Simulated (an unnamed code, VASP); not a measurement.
# Y3Ge in VASP and in the unnamed code

File INCAR:

```
PREC = Accurate ; ENCUT = 520
EDIFF = 1E-6 ; ISMEAR = -1
SIGMA = 0.05 ; LREAL = False
LASPH = True ; NELM = 60
ALGO = Fast ; ISIF = 2
LWAVE = False ; LCHARG = False
GGA = B5 ; ALDAX = 1.0
AGGAX = 1.0 ; AGGAC = 1.0
ALDAC = 0.0 ; NBANDS = 32
```

The input KPOINTS:

```
Automatic mesh
0
Gamma
  5 5 5
```

POSCAR

```
Y3Ge
1.0
   -2.2653940000      2.2653940000      5.1970200000
    2.2653940000     -2.2653940000      5.1970200000
    2.2653940000      2.2653940000     -5.1970200000
Y Ge
3 1
Direct
    0.5000000000      0.5000000000      0.0000000000
    0.2500000000      0.7500000000      0.5000000000
    0.7500000000      0.2500000000      0.5000000000
    0.0000000000      0.0000000000      0.0000000000
```

File input.yaml:

```yaml
crystal:
  lattice:
    - [-2.265394, 2.265394, 5.19702]
    - [2.265394, -2.265394, 5.19702]
    - [2.265394, 2.265394, -5.19702]
  atoms:
    - { symbol: "Y", position: [0.5, 0.5, 0.0] }
    - { symbol: "Y", position: [0.25, 0.75, 0.5] }
    - { symbol: "Y", position: [0.75, 0.25, 0.5] }
    - { symbol: Ge, position: [0.0, 0.0, 0.0] }
hamiltonian:
  xc: blyp
  pseudopotentials: { kind: paw }
kpoints:
  mp_grid: { grid: [5, 5, 5] }
  band_path:
    path:
      - [[0.0, 0.0, 0.0], [0.0, 0.0, 0.5], [-0.0950054939, 0.0950054939, 0.5], [-0.2975027469, 0.2975027469, 0.2975027469], [0.0, 0.0, 0.0], [0.5, 0.5, -0.5], [0.2975027469, 0.7024972531, -0.2975027469], [0.0, 0.5, 0.0], [0.25, 0.25, 0.25], [0.5, 0.5, -0.0950054939], [0.5, 0.5, -0.5]]
      - [[0.0, 0.0, 0.5], [0.25, 0.25, 0.25]]
    npoints: 14
scf:
  occupations: { method: fermi_dirac, width: 0.05 }
  n_extra_bands: 10
output:
  forces: true
  stress: true
  eigenvalues: true
  fatbands: false
```

Alike in both runs: functional BLYP; k mesh 5 × 5 × 5; occupations fermi-dirac, width 0.05 eV; no spin polarisation.

|  | VASP | unnamed code |
| --- | --- | --- |
| version | VASP 6.6.1 | unnamed code |
| potentials or method | VASP PAW PBE potentials, release 64 (Y_sv, Ge_d) | unnamed-code PAW |
| plane-wave cutoff (eV) | 520 | 420 |
| valence electrons in the cell | 47 | 47 |
| task | single point | band structure |

|  | VASP | unnamed code | unnamed code less VASP |
| --- | --- | --- | --- |
| gap on the k mesh at the Fermi level (eV) | none | none | - |
| pressure (GPa) | 2.0 | 2.1 | +0.04 |
| traceless stress, the component that is largest in VASP (GPa) | 0.14 | 0.17 | +0.035 |

VASP's potentials were made for PBE, not for BLYP. A gap of «none» marks a metal or a gap that the smearing closes.

How long it took:

|  | VASP | unnamed code |
| --- | --- | --- |
| wall time | not given | 7.6 s |
| run on | 1 core | 2 threads |
| processor | Intel Xeon 8481C | Arm Neoverse V1 |
| launch command | `mpirun -np 1 vasp_std > vasp.out` | `dft run input.yaml --threads 2 --pin off --max-ram 5632MiB --backend cpu --events-out ev --progress --plain --runs-dir out` |

Each run was timed once on a shared host, so it is rough. A time includes anything else that the run computed. The unnamed code was a development build. These times show the scale of the cost.
